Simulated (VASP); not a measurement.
Write the native input for VASP 6.6.1 that does the following.

```yaml
Task: relaxation of cell and atoms
Functional: PBE
Potentials_or_basis: VASP PAW PBE potentials, release 64 (Li_sv, H)
Cutoff: 750 eV
k_mesh: 6 × 6 × 6
Occupations: gaussian, width 0.02 eV
Spin: no spin polarisation
Dipole_correction: no
Further_INCAR_settings: ALGO = Normal; EDIFF = 1e-07; IBRION = 2; EDIFFG = -0.015; NSW = 80; ISIF = 3
```

The structure of LiH lies in POSCAR:

```
LiH
1.0
    0.0000000000     -2.5073220994      2.5073220994
   -2.5073220994      2.5073220994      0.0000000000
   -2.5073220994     -2.5073220994     -2.5073220994
Li H
3 3
Direct
    0.6666666667      0.3333333333      0.6666666667
    0.3333333333      0.6666666667      0.3333333333
    1.0000000000      1.0000000000      1.0000000000
    0.6666666667      0.3333333333      0.1666666667
    0.3333333333      0.6666666667      0.8333333333
    0.0000000000      0.0000000000      0.5000000000
```

The input as run:

INCAR

```
PREC = Accurate ; ENCUT = 750
EDIFF = 1E-7 ; ISMEAR = 0
SIGMA = 0.02 ; LREAL = False
LASPH = True ; NELM = 120
ALGO = Normal ; ISIF = 3
LWAVE = False ; LCHARG = False
GGA = PE ; IBRION = 2
NSW = 80 ; EDIFFG = -0.015
GGA_COMPAT = False ; NELMIN = 4
```

KPOINTS

```
Automatic mesh
0
Gamma
  6 6 6
```

Potentials or basis: VASP PAW PBE potentials, release 64 (Li_sv, H).

The run is started by

```console
$ cat potpaw_PBE.64/Li_sv/POTCAR potpaw_PBE.64/H/POTCAR > POTCAR
$ mpirun -np 1 vasp_std > vasp.out
```

It gave:

```
Pressure after relaxing : -0.2 GPa
Band gap on the k mesh  : 0.72 eV
```

Caveat: the relaxation stopped at its first step, so nothing moved.

It took 36 s on 1 thread of Intel Xeon 8259CL, with other jobs on the host, peak memory 0.18 GiB.
